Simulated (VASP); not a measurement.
The system is SrHgN.

```
Sr Hg N
1.0
     3.94724    0.00000    0.00000
     0.00000    3.97439    0.00000
     0.00000    0.00000    4.00483
Sr Hg N
1 1 1
Cartesian
  1.9736 1.9872 0.0000
  0.0000 0.0000 0.0000
  1.9736 1.9872 2.0024
```

The cell was generated, and may not be a known phase.

```yaml
Program: VASP 6.6.1
Task: relaxation of cell and atoms
Functional: PBE
Potentials_or_basis: VASP PAW PBE potentials, release 64 (Sr_sv, Hg, N)
Cutoff: 600 eV
k_mesh: 4 × 4 × 4
Occupations: gaussian, width 0.1 eV
Spin: no spin polarisation
```

At the start: pressure 24.6 GPa; volume 20.94 Å³/atom.

Question: Where does the relaxation end?

Answer: Over 9 steps the energy falls by 775.0 meV/atom and the volume is 36.94 Å³/atom (+76.4 %); space group P4/mmm (No. 123, to 0.1 Å) before and after.

Step by step:
```tsv
step	energy change (eV)	largest force (eV/Å)	pressure (GPa)	volume (Å³)
1	0.0000	0.0000	24.62	62.83
2	-2.2035	0.0000	1.71	96.85
3	-2.1826	0.0000	-2.08	112.89
4	-2.2397	0.0000	-0.33	104.15
5	-2.2398	0.0000	-0.10	103.19
6	-2.3037	0.0000	1.19	103.87
7	-2.3044	0.0000	1.07	103.82
8	-2.3213	0.0000	0.44	107.59
9	-2.3251	0.0000	-0.06	110.81
```

Final structure:
```cif
data_structure
_symmetry_space_group_name_H-M 'P 1'
_symmetry_Int_Tables_number 1
_cell_length_a 4.9294
_cell_length_b 4.9693
_cell_length_c 4.5236
_cell_angle_alpha 90.000
_cell_angle_beta 90.000
_cell_angle_gamma 90.000
_cell_volume 110.81
loop_
_atom_site_label
_atom_site_type_symbol
_atom_site_fract_x
_atom_site_fract_y
_atom_site_fract_z
_atom_site_occupancy
Sr1 Sr 0.50000 0.50000 0.00000 1
Hg1 Hg 0.00000 0.00000 0.00000 1
N1 N 0.50000 0.50000 0.50000 1
```

Caveat: the k points lie up to 0.35 Å⁻¹ apart in the final cell, too coarse for converged energies and pressures of a metal; the volume moved by over 15 % at a fixed basis, so the end points are rough.

The PBE cell relaxation behind this (3 atoms in its input) took 6.6 min of wall time on one MPI rank of virtual AMD Turin. The command was `mpirun -np 1 vasp_std > vasp.out`. The host was shared, so the time is rough.
